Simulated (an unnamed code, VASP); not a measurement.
**Two plane-wave programs on SiC**

```xyz
8
Lattice="0.0000 6.2509 0.0000 -5.4135 -3.1255 0.0000 0.0000 0.0000 21.1000" Properties=species:S:1:pos:R:3 pbc="T T T"
Si   -1.8045    0.0000   13.6051
Si   -4.5027   -1.5680   13.6045
Si   -1.8018    3.1204   13.6248
Si   -4.5115    1.5528   13.6050
C    -0.8934    1.5611   13.6350
C    -3.6063   -0.0050   13.6256
C    -0.9056    4.6866   13.6355
C    -3.6062    3.1134   13.6350
```

Alike in both runs: task single point; functional PBE; dispersion D3(BJ); k mesh 6 × 6 × 1; occupations gaussian, width 0.04 eV; no spin polarisation.

|  | VASP | unnamed code |
| --- | --- | --- |
| version | VASP 6.6.1 | unnamed code |
| potentials or method | VASP PAW PBE potentials, release 64 (Si, C) | scalar-relativistic, plane waves, PAW |
| plane-wave cutoff (eV) | 520 | 420 |
| valence electrons in the cell | 32 | 32 |

```csv
,VASP,unnamed code,unnamed code less VASP
gap on the k mesh at the Fermi level (eV),2.46,2.46,+0.008
least direct gap on the mesh (eV),2.46,2.46,+0.008
rms of the force components (eV/Å),0.097,0.096,-0.0002
```

Atom by atom the forces differ by 0.000 eV/Å (rms over components). The unnamed code's warnings: near symmetry operation missed by atoms, xc potential rough in thin density.

How long it took:

- unnamed code: 19 s of wall time on 4 threads of an AMD EPYC 7R43 (Zen 3), started by `dft run input.yaml --threads 4 --pin off --max-ram 10240MiB --backend cpu --events-out ev --progress --plain --runs-dir out`.

Each time is that of a single run on a host shared with other jobs, which can slow it. A run may also have computed things that aren't shown. The unnamed code was a development build.
